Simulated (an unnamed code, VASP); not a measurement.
# TiBH in VASP and in the unnamed code

```
Ti B H
1.0
     3.40268    0.00000    0.00000
    -1.70134    2.94681    0.00000
     0.00000    0.00000    4.93599
Ti B H
2 2 2
Cartesian
  0.0000 0.0000 3.6640
  0.0000 0.0000 1.2720
  0.0000 1.9645 0.0000
  1.7013 0.9823 0.0000
  0.0000 1.9645 2.4680
  1.7013 0.9823 2.4680
```

Alike in both runs: task single point; functional PBE; k mesh 6 × 6 × 4; occupations gaussian, width 0.1 eV; no spin polarisation.

|  | VASP | unnamed code |
| --- | --- | --- |
| version | VASP 6.6.1 | unnamed code |
| potentials or method | VASP PAW PBE potentials, release 64 (Ti_sv, B, H) | scalar-relativistic, plane waves, PAW |
| plane-wave cutoff (eV) | 520 | 420 |
| valence electrons in the cell | 32 | 32 |

The unnamed code gave:

- gap on the k mesh at the Fermi level (eV): none
- pressure (GPa): -5.4
- traceless stress, the component that is largest in VASP (GPa): 49.82
- rms of the force components (eV/Å): 0.063

**Question.** What did VASP give for the same quantities?

**Answer.** gap on the k mesh at the Fermi level (eV): none; pressure (GPa): -5.3; traceless stress, the component that is largest in VASP (GPa): 49.82; rms of the force components (eV/Å): 0.061.

Atom by atom the forces differ by 0.002 eV/Å (rms over components). A gap of «none» marks a metal or a gap that the smearing closes. With one functional, cell and mesh, what is left measures potentials, basis and numerics.

Run times:

- unnamed code: 2 s of wall time on 1 thread of an Arm Neoverse V1, started by `dft run input.yaml --threads 1 --pin off --max-ram 2048MiB --backend cpu --events-out ev --progress --plain --runs-dir out`.

Each time is that of a single run on a host shared with other jobs, which can slow it. A time includes anything else that the run computed. The unnamed code was a development build. These times show the scale of the cost.
